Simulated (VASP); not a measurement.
# AlN (P6_3mc) in VASP: single point with LDA

Aim: the single point of AlN with LDA.

All numbers are computed with VASP 6.6.1; they aren't measurements. Logs are shortened: lines on timing, memory, paths and dates and some standing lists are left out, and cuts for length are marked.

## 1. The cell of the first run

The structure is hexagonal, space group P6_3mc (No. 186). The conventional cell has a = 3.089 Å, b = 3.089 Å, c = 4.943 Å, α = 90.00°, β = 90.00°, γ = 120.00°. Al (site symmetry 3m) has 4 N at 1.88 to 1.89 Å within 2.5 Å. Within 2.5 Å of N (site symmetry 3m) lie 4 Al at 1.88 to 1.89 Å.

## 2. Single point, LDA

Contents of INCAR:

```
SYSTEM = AlN
PREC     = Accurate       ! precision mode
ENCUT    = 600            ! plane-wave cutoff, eV
EDIFF    = 1E-6           ! SCF threshold, eV
ISMEAR   = 0              ! smearing method
SIGMA    = 0.02           ! smearing width, eV
LREAL    = .FALSE.        ! projectors in reciprocal space
LASPH    = .TRUE.         ! aspherical terms in the spheres
NELM     = 120            ! most SCF steps
ALGO     = Normal         ! electronic algorithm
ISIF     = 2              ! what is computed and relaxed
LWAVE    = .FALSE.        ! write WAVECAR
LCHARG   = .FALSE.        ! write CHGCAR
GGA      = CA             ! functional
NBANDS   = 16             ! bands
GGA_COMPAT= .FALSE.
```

Contents of KPOINTS:

```
Automatic mesh
0
G
  9 9 6
  0 0 0
```

Contents of POSCAR:

```
AlN
1.0
    3.0886169133      0.0000000000      0.0000000000
   -1.5443084567      2.6748207095      0.0000000000
    0.0000000000      0.0000000000      4.9431887038
Al N
2 2
Direct
    0.6666666667      0.3333333333      0.4990092647
    0.3333333333      0.6666666667      0.9990092647
    0.6666666667      0.3333333333      0.8809907353
    0.3333333333      0.6666666667      0.3809907353
```

Potentials or basis: VASP PAW LDA potentials, release 64 (Al, N).

The run is started by

```
$ cat potpaw_LDA.64/Al/POTCAR potpaw_LDA.64/N/POTCAR > POTCAR
$ mpirun -np 1 vasp_std > vasp.out
```

OUTCAR:

```text
SYSTEM = AlN
   PREC = Accurate
   ENCUT = 600
   EDIFF = 1E-6
   ISMEAR = 0
   LREAL = .FALSE.
   LASPH = .TRUE.
   NELM = 120
   ISIF = 2
   GGA = CA

 ion  position               nearest neighbor table
   1  0.667  0.333  0.499-   4 1.88   4 1.88   4 1.88   3 1.89   2 3.05   2 3.05   2 3.05   2 3.05
                             2 3.05   2 3.05
   2  0.333  0.667  0.999-   3 1.88   3 1.88   3 1.88   4 1.89   1 3.05   1 3.05   1 3.05   1 3.05
                             1 3.05   1 3.05
   3  0.667  0.333  0.881-   2 1.88   2 1.88   2 1.88   1 1.89
   4  0.333  0.667  0.381-   1 1.88   1 1.88   1 1.88   2 1.89

  LATTYP: Found a hexagonal cell.
 ALAT       =     3.0886169133
 C/A-ratio  =     1.6004538091

  Lattice vectors:

 A1 = (   3.0886169133,   0.0000000000,   0.0000000000)
 A2 = (  -1.5443084567,   2.6748207095,   0.0000000000)
 A3 = (   0.0000000000,   0.0000000000,   4.9431887038)

Analysis of symmetry for initial positions (statically):
=====================================================================
 Subroutine PRICEL returns:
 Original cell was already a primitive cell.

 Routine SETGRP: Setting up the symmetry group for a
 hexagonal supercell.

 Subroutine GETGRP returns: Found 12 space group operations
 (whereof  6 operations were pure point group operations)
 out of a pool of 24 trial point group operations.

The static configuration has the point symmetry C_3v.
 The point group associated with its full space group is C_6v.

Analysis of symmetry for dynamics (positions and initial velocities):
=====================================================================
 Subroutine PRICEL returns:
 Original cell was already a primitive cell.

 Routine SETGRP: Setting up the symmetry group for a
 hexagonal supercell.

 Subroutine GETGRP returns: Found 12 space group operations
 (whereof  6 operations were pure point group operations)
 out of a pool of 24 trial point group operations.

The dynamic configuration has the point symmetry C_3v.
 The point group associated with its full space group is C_6v.

 Subroutine INISYM returns: Found 12 space group operations
 (whereof  6 operations are pure point group operations),
 and found     1 'primitive' translations

----------------------------------------------------------------------------------------

                                     Primitive cell

  volume of cell :      40.8381

  direct lattice vectors                    reciprocal lattice vectors
     3.088616913  0.000000000  0.000000000     0.323769515  0.186928417  0.000000000
[... 96 lines left out ...]
   ISIF   =      2    stress and relaxation
   ISYM   =      2    0-nonsym 1-usesym 2-fastsym
   POTIM  = 0.5000    time-step for ionic-motion
   TEBEG  =    0.0;   TEEND  =   0.0 temperature during run
   PSTRESS=    0.0 pullay stress
   NELECT =      16.0000    total number of electrons
   NUPDOWN=      -1.0000    fix difference up-down
   EMIN   =  10.00;   EMAX   =-10.00  energy-range for DOS
   EFERMI =   0.00;   METHOD = LEGACY
   ISMEAR =     0;   SIGMA  =   0.02  broadening in eV -4-tet -1-fermi 0-gaus
   EFERMI_NEDOS =   21; number of points for ismear=-14 and -15
   IALGO  =     38    algorithm
   IMIX   =      4    mixing-type and parameters
     AMIX     =   0.40;   BMIX     =  1.00
     AMIX_MAG =   1.60;   BMIX_MAG =  1.00
  volume/ion in A,a.u.               =      10.21        68.90
  Fermi-wavevector in a.u.,A,eV,Ry     =   1.197916  2.263732 19.524382  1.435002
  Thomas-Fermi vector in A             =   2.333818
   LORBIT       =      0    0 simple, 1 ext, 2 COOP (PROOUT), +10 PAW based schemes
   GGA     = CA    functional components
   LHFCALC =     F    Hartree Fock is set to
   AEXX    =    0.0000 exact exchange contribution
   IVDW    =     0    specifies the selected vdW correction
   LEPSILON=     F    determine dielectric tensor
   LRPA    =     F    only Hartree local field effects (RPA)
 non-spin polarized calculation
 Gauss-broadening in eV      SIGMA  =   0.02
  energy-cutoff  :      600.00
  volume of cell :       40.84
 maximum number of plane-waves:      1387
 NGX is ok and might be reduce to    28

 number of electron      15.9999999 magnetization

 Free energy of the ion-electron system (eV)
  ---------------------------------------------------
  ext. energy  EPLUGINS =         0.00000000
  ---------------------------------------------------
  free energy    TOTEN  =       -32.84224750 eV

  energy without entropy =      -32.84224750  energy(sigma->0) =      -32.84224750

 E-fermi :   6.2854     XC(G=0): -11.3437

 val. band max:        6.1155681237   @ k =   0.0000   0.0000   0.0000
 cond. band min:      10.5398397578   @ k =   0.0000   0.0000   0.0000
 fundamental gap:      4.4242716341
 Fermi energy:         6.2853839513

 k-point     1 :       0.0000    0.0000    0.0000
  band No.  band energies     occupation
      1      -9.0586      2.00000
      2      -6.7645      2.00000
      3      -0.0392      2.00000
      4       5.2255      2.00000
      5       5.2255      2.00000
      6       5.8871      2.00000
[... 433 lines left out ...]
      3       1.2517      2.00000
      4       1.8520      2.00000
      5       1.8520      2.00000
      6       3.3279      2.00000
[... 8 lines left out ...]
     15      19.1445      0.00000
     16      21.2750      0.00000

 [... further k-points ...]

------------------------ aborting loop because EDIFF is reached ----------------------------------------

  FORCE on cell =-STRESS in cart. coord.  units (eV):
  Direction    XX          YY          ZZ          XY          YZ          ZX
  --------------------------------------------------------------------------------------
  -------------------------------------------------------------------------------------
  Total        0.1417903      0.1417903      0.1338212     -0.0000000     -0.0000000     -0.0000000
  in kB        5.5627713      5.5627713      5.2501255     -0.0000000     -0.0000000     -0.0000000
  external PRESSURE =       5.4585560 kB  Pullay stress =       0.0000000 kB

 VOLUME and BASIS-vectors are now :
 -----------------------------------------------------------------------------
  energy-cutoff  :      600.00
  volume of cell :       40.84
      direct lattice vectors                 reciprocal lattice vectors
     3.088616913  0.000000000  0.000000000     0.323769515  0.186928417  0.000000000
    -1.544308457  2.674820710  0.000000000     0.000000000  0.373856833  0.000000000
     0.000000000  0.000000000  4.943188704     0.000000000  0.000000000  0.202298569

 POSITION                                       TOTAL-FORCE (eV/Angst)
 -----------------------------------------------------------------------------------
      1.54431      0.89161      2.46670         0.000000      0.000000     -0.000376
     -0.00000      1.78321      4.93829         0.000000      0.000000     -0.000376
      1.54431      0.89161      4.35490         0.000000     -0.000000      0.000376
     -0.00000      1.78321      1.88331        -0.000000      0.000000      0.000376
 -----------------------------------------------------------------------------------
    total drift:                               -0.000000      0.000000     -0.000700

  FREE ENERGIE OF THE ION-ELECTRON SYSTEM (eV)
  ---------------------------------------------------
  free  energy   TOTEN  =       -32.8422474984 eV

  energy  without entropy=      -32.8422474984  energy(sigma->0) =      -32.84224750
```

OSZICAR:

```text
N       E                     dE             d eps       ncg     rms          rms(c)
DAV:   1     0.441165507236E+02    0.44117E+02   -0.79964E+03  1536   0.100E+03
DAV:   2    -0.344045291490E+02   -0.78521E+02   -0.72252E+02  2160   0.191E+02
DAV:   3    -0.379702907181E+02   -0.35658E+01   -0.35554E+01  1960   0.411E+01
DAV:   4    -0.379884928835E+02   -0.18202E-01   -0.18201E-01  1840   0.354E+00
DAV:   5    -0.379886695235E+02   -0.17664E-03   -0.17664E-03  1976   0.342E-01    0.124E+01
DAV:   6    -0.329583483020E+02    0.50303E+01   -0.11440E+01  1608   0.242E+01    0.436E+00
DAV:   7    -0.329035930685E+02    0.54755E-01   -0.52404E-01  1864   0.488E+00    0.282E+00
DAV:   8    -0.328450100626E+02    0.58583E-01   -0.68060E-02  1608   0.219E+00    0.340E-01
DAV:   9    -0.328421464879E+02    0.28636E-02   -0.55095E-03  1936   0.537E-01    0.215E-01
DAV:  10    -0.328422909955E+02   -0.14451E-03   -0.56535E-04  1704   0.153E-01    0.101E-01
DAV:  11    -0.328422479131E+02    0.43082E-04   -0.76163E-05  1832   0.649E-02    0.187E-02
DAV:  12    -0.328422474984E+02    0.41468E-06   -0.15243E-06  1504   0.969E-03
   1 F= -.32842247E+02 E0= -.32842247E+02  d E =-.113761E-35
```

stdout:

```text
POSCAR found type information on POSCAR AlN
 POSCAR found :  2 types and       4 ions
 scaLAPACK will be used
 LDA part: xc-table for (Slater(with rela. corr.)+CA(PZ))
 , standard interpolation
 POSCAR, INCAR and KPOINTS ok, starting setup
 FFT: planning ... GRIDC
 FFT: planning ... GRID_SOFT
 FFT: planning ... GRID
 WAVECAR not read
 entering main loop
```

It took 18 s on 1 thread of Intel Xeon 8481C, shared host; peak memory 0.17 GiB.

Results:

```yaml
Free_energy: -32.8422 eV
Pressure: 0.5 GPa
Band_gap_on_the_k_mesh: 4.42 eV
```

A k mesh can miss the band edges.
